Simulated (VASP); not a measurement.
Set up this calculation in VASP 6.6.1, as the native input.

| Item | Value |
| --- | --- |
| Task | single point |
| Functional | PBE |
| Dispersion | D3(BJ) |
| Potentials or basis | VASP PAW PBE potentials, release 64 (V_sv, S) |
| Cutoff | 400 eV |
| k mesh | 15 × 15 × 1 |
| Occupations | gaussian, width 0.1 eV |
| Spin | collinear spin, ferromagnetic start |
| Starting moments | [0.43, 0.0, 0.0] μB |
| Dipole correction | yes |
| Further INCAR settings | ALGO = Normal; EDIFF = 1e-06; NBANDS = 24; NELMDL = -8 |

The structure of VS2 lies in POSCAR:

```
VS2
1.0
    3.3030000000      0.0000000000      0.0000000000
   -1.6515000000      2.8604819087      0.0000000000
    0.0000000000      0.0000000000     32.0000000000
V S
1 2
Direct
    0.0000000000      0.0000000000      0.5000000000
    0.3333333333      0.6666666667      0.5471250000
    0.6666666667      0.3333333333      0.4528750000
```

One way to write it, as run:

INCAR

```
SYSTEM = VS2
PREC     = Accurate       ! precision mode
ENCUT    = 400            ! plane-wave cutoff, eV
EDIFF    = 1E-6           ! SCF threshold, eV
ISMEAR   = 0              ! smearing method
SIGMA    = 0.1            ! smearing width, eV
LREAL    = .FALSE.        ! projectors in reciprocal space
LASPH    = .TRUE.         ! aspherical terms in the spheres
NELM     = 200            ! most SCF steps
ALGO     = Normal         ! electronic algorithm
ISIF     = 2              ! what is computed and relaxed
LWAVE    = .FALSE.        ! write WAVECAR
LCHARG   = .FALSE.        ! write CHGCAR
ISPIN    = 2              ! spin polarisation
MAGMOM   = 0.43 0 0       ! initial moments
LORBIT   = 11             ! projections on sites
LMAXMIX  = 4              ! l up to which the mixer works
LDIPOL   = .TRUE.       
IDIPOL   = 3            
DIPOL    = 0.5 0.5 0.500
GGA      = PE             ! functional
IVDW     = 12             ! dispersion correction
NBANDS   = 24             ! bands
GGA_COMPAT= .FALSE.      
NELMDL   = -8
```

KPOINTS

```
Automatic mesh
0
G
  15 15 1
  0 0 0
```

Potentials or basis: VASP PAW PBE potentials, release 64 (V_sv, S).

The run is started by

```bash
$ cat potpaw_PBE.64/V_sv/POTCAR potpaw_PBE.64/S/POTCAR > POTCAR
$ mpirun -np 1 vasp_std > vasp.out
```

Results of the run:

```
Largest force                                         : 1.120 eV/Å
Net moment                                            : 0.73 μB per cell
Site moments                                          : V +0.81; S -0.07 μB
Valence electrons inside the program's atomic spheres : V 11.36; S 3.66
Dispersion energy per atom                            : -0.270 eV
```

It took 10 min on 1 thread of Intel(R) Xeon(R) Platinum 8488C (Sapphire Rapids) (shared host), peak memory 0.56 GiB.
